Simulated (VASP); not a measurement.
# Ge (I4_1/amd) in VASP: a series of runs

Runs on Ge. Level: PBE. Tasks: single point, relaxation of cell and atoms.

All numbers are computed with VASP 6.6.1; they aren't measurements. Logs are shortened: lines on timing, memory, paths and dates and some standing lists are left out, and cuts for length are marked.

## Step 1: The cell of the first run

Symmetry: I4_1/amd, No. 141, tetragonal system. Conventional cell: a = 6.365 Å, b = 6.365 Å, c = 4.407 Å, α = 90.00°, β = 90.00°, γ = 90.00°. Within 3.0 Å of Ge (site symmetry -4m2) lie 4 Ge at 2.29 Å. Within 3.0 Å of Ge (site symmetry 2/m) lie 6 Ge at 2.29 to 2.51 Å.

The cell was generated, and may not be a known phase.

## Step 2: Single point, PBE

Contents of INCAR:

```
SYSTEM = Ge
ALGO     = Fast           ! electronic algorithm
EDIFF    = 1E-7           ! SCF threshold, eV
ENCUT    = 520            ! plane-wave cutoff, eV
GGA      = PE             ! functional
ISIF     = 2              ! what is computed and relaxed
ISMEAR   = 0              ! smearing method
LASPH    = .TRUE.         ! aspherical terms in the spheres
LCHARG   = .FALSE.        ! write CHGCAR
LREAL    = .FALSE.        ! projectors in reciprocal space
LWAVE    = .FALSE.        ! write WAVECAR
NBANDS   = 51             ! bands
NELM     = 60             ! most SCF steps
PREC     = Accurate       ! precision mode
SIGMA    = 0.1            ! smearing width, eV
```

Contents of KPOINTS:

```
k-points
0
G
  6 6 6
  0 0 0
```

Contents of POSCAR:

```
Ge
1.0
   -3.1825548000      3.1825548000      2.2037298000
    3.1825548000     -3.1825548000      2.2037298000
    3.1825548000      3.1825548000     -2.2037298000
Ge
6
Direct
    0.0000000000      0.0000000000      0.0000000000
    0.7500000000      0.2500000000      0.5000000000
    0.3750000000      0.6250000000      0.7500000000
    0.3750000000      0.1250000000      0.7500000000
    0.3750000000      0.6250000000      0.2500000000
    0.8750000000      0.6250000000      0.2500000000
```

Potentials or basis: VASP PAW PBE potentials, release 64 (Ge_d).

Started as:

```sh
> cat potpaw_PBE.64/Ge_d/POTCAR > POTCAR
> mpirun -np 1 vasp_std > vasp.out
```

OUTCAR:

```text
SYSTEM = Ge
   EDIFF = 1E-7
   ENCUT = 520
   GGA = PE
   ISIF = 2
   ISMEAR = 0
   LASPH = .TRUE.
   LREAL = .FALSE.
   NELM = 60
   PREC = Accurate

 ion  position               nearest neighbor table
   1  0.000  0.000  0.000-   5 2.29   4 2.29   6 2.29   3 2.29
   2  0.750  0.250  0.500-   3 2.29   4 2.29   6 2.29   5 2.29
   3  0.375  0.625  0.750-   1 2.29   2 2.29   5 2.51   5 2.51   4 2.51   4 2.51
   4  0.375  0.125  0.750-   1 2.29   2 2.29   3 2.51   6 2.51   3 2.51   6 2.51
   5  0.375  0.625  0.250-   2 2.29   1 2.29   6 2.51   3 2.51   3 2.51   6 2.51
   6  0.875  0.625  0.250-   1 2.29   2 2.29   4 2.51   5 2.51   5 2.51   4 2.51

  LATTYP: Found a body centered tetragonal cell.
 ALAT       =     6.3651096000
 C/A-ratio  =     0.6924404884

  Lattice vectors:

 A1 = (  -3.1825548000,   3.1825548000,   2.2037298000)
 A2 = (   3.1825548000,  -3.1825548000,   2.2037298000)
 A3 = (   3.1825548000,   3.1825548000,  -2.2037298000)

Analysis of symmetry for initial positions (statically):
=====================================================================
 Subroutine PRICEL returns:
 Original cell was already a primitive cell.

 Routine SETGRP: Setting up the symmetry group for a
 body centered tetragonal supercell.

 Subroutine GETGRP returns: Found 16 space group operations
 (whereof  8 operations were pure point group operations)
 out of a pool of 16 trial point group operations.

The static configuration has the point symmetry D_2d.
 The point group associated with its full space group is D_4h.

Analysis of symmetry for dynamics (positions and initial velocities):
=====================================================================
 Subroutine PRICEL returns:
 Original cell was already a primitive cell.

 Routine SETGRP: Setting up the symmetry group for a
 body centered tetragonal supercell.

 Subroutine GETGRP returns: Found 16 space group operations
 (whereof  8 operations were pure point group operations)
 out of a pool of 16 trial point group operations.

The dynamic configuration has the point symmetry D_2d.
 The point group associated with its full space group is D_4h.

 Subroutine INISYM returns: Found 16 space group operations
 (whereof  8 operations are pure point group operations),
 and found     1 'primitive' translations

----------------------------------------------------------------------------------------

                                     Primitive cell

  volume of cell :      89.2833

  direct lattice vectors                    reciprocal lattice vectors
    -3.182554800  3.182554800  2.203729800     0.000000000  0.157106486  0.226888069
     3.182554800 -3.182554800  2.203729800     0.157106486  0.000000000  0.226888069
     3.182554800  3.182554800 -2.203729800     0.157106486  0.157106486  0.000000000

  length of vectors
     5.011360608  5.011360608  5.011360608     0.275972180  0.275972180  0.222182123

  position of ions in fractional coordinates (direct lattice)
     0.000000000  0.000000000  0.000000000
     0.750000000  0.250000000  0.500000000
     0.375000000  0.625000000  0.750000000
     0.375000000  0.125000000  0.750000000
     0.375000000  0.625000000  0.250000000
     0.875000000  0.625000000  0.250000000

  ion indices of the primitive-cell ions
   primitive index   ion index
                 1           1
                 2           2
                 3           3
                 4           4
                 5           5
                 6           6

----------------------------------------------------------------------------------------

 KPOINTS: k-points

Automatic generation of k-mesh.
 Grid dimensions read from file:
 generate k-points for:    6    6    6

 Generating k-lattice:

  Cartesian coordinates                     Fractional coordinates (reciprocal lattice)
     0.000000000  0.026184414  0.037814678     0.166666667  0.000000000  0.000000000
     0.026184414  0.000000000  0.037814678     0.000000000  0.166666667  0.000000000
     0.026184414  0.026184414  0.000000000     0.000000000  0.000000000  0.166666667

  Length of vectors
     0.045995363  0.045995363  0.037030354

  Shift w.r.t. Gamma in fractional coordinates (k-lattice)
     0.000000000  0.000000000  0.000000000

 Subroutine IBZKPT returns following result:
 ===========================================

 Found     30 irreducible k-points:

 Following reciprocal coordinates:
            Coordinates               Weight
  0.000000  0.000000  0.000000      1.000000
  0.166667  0.000000  0.000000      8.000000
  0.333333 -0.000000  0.000000      8.000000
  0.500000 -0.000000  0.000000      4.000000
  0.166667  0.166667  0.000000      8.000000
  0.333333  0.166667  0.000000     16.000000
[... 16 lines left out ...]
 -0.333333 -0.333333  0.166667      8.000000
 -0.166667 -0.333333  0.166667      8.000000
 [... further k-points ...]
   k-points           NKPTS =     30   k-points in BZ     NKDIM =     30   number of bands    NBANDS=     51
   number of dos      NEDOS =    301   number of ions     NIONS =      6
   total plane-waves  NPLWV =  64000
   dimension x,y,z NGX =    40 NGY =   40 NGZ =   40
   dimension x,y,z NGXF=    80 NGYF=   80 NGZF=   80
   ions per type =               6
   NGX,Y,Z   is equivalent  to a cutoff of  13.27, 13.27, 13.27 a.u.
   NGXF,Y,Z  is equivalent  to a cutoff of  26.54, 26.54, 26.54 a.u.
 SYSTEM =  Ge
   PREC   = accura    normal or accurate (medium, high low for compatibility)
   ISTART =      0    job   : 0-new  1-cont  2-samecut
   ICHARG =      2    charge: 1-file 2-atom 10-const
   ISPIN  =      1    spin polarized calculation?
   LNONCOLLINEAR =      F non collinear calculations
   LSORBIT =      F    spin-orbit coupling
   LASPH  =      T    aspherical Exc in radial PAW
   ENCUT  =  520.0 eV  38.22 Ry    6.18 a.u.   9.32  9.32  9.32*2*pi/ulx,y,z
   NELM   =     60;   NELMIN=  2; NELMDL= -5     # of ELM steps
   EDIFF  = 0.1E-06   stopping-criterion for ELM
   LREAL  =      F    real-space projection
   EDIFFG = 0.1E-05   stopping-criterion for IOM
   NSW    =      0    number of steps for IOM
   IBRION =     -1    ionic relax: 0-MD 1-quasi-New 2-CG
   NFREE  =      0    steps in history (QN), initial steepest desc. (CG)
   ISIF   =      2    stress and relaxation
   ISYM   =      2    0-nonsym 1-usesym 2-fastsym
   POTIM  = 0.5000    time-step for ionic-motion
   TEBEG  =    0.0;   TEEND  =   0.0 temperature during run
   PSTRESS=    0.0 pullay stress
   NELECT =      84.0000    total number of electrons
   NUPDOWN=      -1.0000    fix difference up-down
   EMIN   =  10.00;   EMAX   =-10.00  energy-range for DOS
   EFERMI =   0.00;   METHOD = LEGACY
   ISMEAR =     0;   SIGMA  =   0.10  broadening in eV -4-tet -1-fermi 0-gaus
   EFERMI_NEDOS =   21; number of points for ismear=-14 and -15
   IALGO  =     68    algorithm
   IMIX   =      4    mixing-type and parameters
     AMIX     =   0.40;   BMIX     =  1.00
     AMIX_MAG =   1.60;   BMIX_MAG =  1.00
  volume/ion in A,a.u.               =      14.88       100.42
  Fermi-wavevector in a.u.,A,eV,Ry     =   1.604148  3.031401 35.011766  2.573292
  Thomas-Fermi vector in A             =   2.700699
   LORBIT       =      0    0 simple, 1 ext, 2 COOP (PROOUT), +10 PAW based schemes
   GGA     = PE    functional components
   LHFCALC =     F    Hartree Fock is set to
   AEXX    =    0.0000 exact exchange contribution
   IVDW    =     0    specifies the selected vdW correction
   LEPSILON=     F    determine dielectric tensor
   LRPA    =     F    only Hartree local field effects (RPA)
 non-spin polarized calculation
 RMM-DIIS sequential band-by-band and
 Gauss-broadening in eV      SIGMA  =   0.10
  energy-cutoff  :      520.00
  volume of cell :       89.28
 maximum number of plane-waves:      2437
 NGX is ok and might be reduce to    40

 number of electron      83.9999955 magnetization

 Free energy of the ion-electron system (eV)
  ---------------------------------------------------
  ext. energy  EPLUGINS =         0.00000000
  ---------------------------------------------------
  free energy    TOTEN  =       -21.18051824 eV

  energy without entropy =      -21.16722209  energy(sigma->0) =      -21.17387016

 E-fermi :   9.5590     XC(G=0): -12.3741

 val. band max:        9.5434270291   @ k =   0.5000   0.3333   0.0000
 cond. band min:       9.5958989353   @ k =  -0.1667   0.5000   0.1667
 fundamental gap:      0.0524719062
 Fermi energy:         9.5589793676

 k-point     1 :       0.0000    0.0000    0.0000
  band No.  band energies     occupation
      1     -15.8731      2.00000
      2     -15.8731      2.00000
      3     -15.7601      2.00000
      4     -15.7106      2.00000
      5     -15.6675      2.00000
      6     -15.5932      2.00000
[... 43 lines left out ...]
     50      18.5445      0.00000
     51      20.0793      0.00000

 k-point     2 :       0.1667    0.0000    0.0000
  band No.  band energies     occupation
      1     -15.8580      2.00000
      2     -15.8525      2.00000
      3     -15.7401      2.00000
      4     -15.7010      2.00000
      5     -15.6547      2.00000
      6     -15.6517      2.00000
[... 43 lines left out ...]
     50      17.6270      0.00000
     51      17.6962      0.00000

 k-point     3 :       0.3333   -0.0000    0.0000
  band No.  band energies     occupation
      1     -15.8358      2.00000
      2     -15.8152      2.00000
      3     -15.7556      2.00000
      4     -15.7214      2.00000
      5     -15.6494      2.00000
      6     -15.6322      2.00000
[... 43 lines left out ...]
     50      15.9193      0.00000
     51      16.3489      0.00000
[... 1027 lines left out ...]
 k-point    23 :      -0.3333   -0.3333    0.1667
  band No.  band energies     occupation
      1     -15.8328      2.00000
      2     -15.8311      2.00000
      3     -15.7632      2.00000
      4     -15.7430      2.00000
      5     -15.6117      2.00000
      6     -15.5834      2.00000
[... 43 lines left out ...]
     50      15.9263      0.00000
     51      16.7664      0.00000

 k-point    24 :      -0.1667   -0.3333    0.1667
  band No.  band energies     occupation
      1     -15.8309      2.00000
      2     -15.8261      2.00000
      3     -15.7578      2.00000
      4     -15.7329      2.00000
      5     -15.6162      2.00000
      6     -15.6063      2.00000
[... 43 lines left out ...]
     50      16.4944      0.00000
     51      16.7669      0.00000

 [... further k-points ...]

------------------------ aborting loop because EDIFF is reached ----------------------------------------

  FORCE on cell =-STRESS in cart. coord.  units (eV):
  Direction    XX          YY          ZZ          XY          YZ          ZX
  --------------------------------------------------------------------------------------
  -------------------------------------------------------------------------------------
  Total       25.9703508     25.9703508     27.8980384      0.0000000      0.0000000      0.0000000
  in kB      466.0347298    466.0347298    500.6268449      0.0000000      0.0000000      0.0000000
  external PRESSURE =     477.5654349 kB  Pullay stress =       0.0000000 kB

 VOLUME and BASIS-vectors are now :
 -----------------------------------------------------------------------------
  energy-cutoff  :      520.00
  volume of cell :       89.28
      direct lattice vectors                 reciprocal lattice vectors
    -3.182554800  3.182554800  2.203729800     0.000000000  0.157106486  0.226888069
     3.182554800 -3.182554800  2.203729800     0.157106486  0.000000000  0.226888069
     3.182554800  3.182554800 -2.203729800     0.157106486  0.157106486  0.000000000

 POSITION                                       TOTAL-FORCE (eV/Angst)
 -----------------------------------------------------------------------------------
      0.00000      0.00000      0.00000        -0.000000      0.000000      0.000000
      0.00000      3.18255      1.10186         0.000000     -0.000000      0.000000
      3.18255      1.59128      0.55093         0.000000     -0.000000     -0.000000
      1.59128      3.18255     -0.55093         0.000000     -0.000000     -0.000000
      1.59128      0.00000      1.65280         0.000000     -0.000000     -0.000000
     -0.00000      1.59128      2.75466         0.000000     -0.000000     -0.000000
 -----------------------------------------------------------------------------------
    total drift:                               -0.000000     -0.000000      0.000000

  FREE ENERGIE OF THE ION-ELECTRON SYSTEM (eV)
  ---------------------------------------------------
  free  energy   TOTEN  =       -21.1805182394 eV

  energy  without entropy=      -21.1672220863  energy(sigma->0) =      -21.17387016
```

Run time: 5.5 min. Hardware: 1 thread of Oxide Virtual Turin-like, shared host; peak memory 0.25 GiB.

Results:

```
Free energy            : -21.1805 eV
Pressure               : 47.8 GPa
Band gap on the k mesh : zero (bands 42 and 43 overlap by 3.00 eV)
```

Levels at points of the mesh, in eV from the Fermi level:
```tsv
k point	band 40	band 41	band 42	band 43	band 44	band 45
(0.00, 0.00, 0.00)	-3.49	-3.49	-1.97	-1.97	-1.01	-1.01
(0.50, 0.00, 0.00)	-1.48	-1.26	0.37	1.12	1.12	2.83
(0.50, 0.50, 0.00)	-5.07	0.59	0.59	1.34	1.34	1.46
(0.50, 0.50, 0.50)	-1.52	1.02	1.02	1.05	1.05	1.32
```

Caveat: the cell stands under pressure.

(Part 1 of 2 ends here.)

The gap in the log of VASP goes by the Fermi energy; the results here count the filled bands.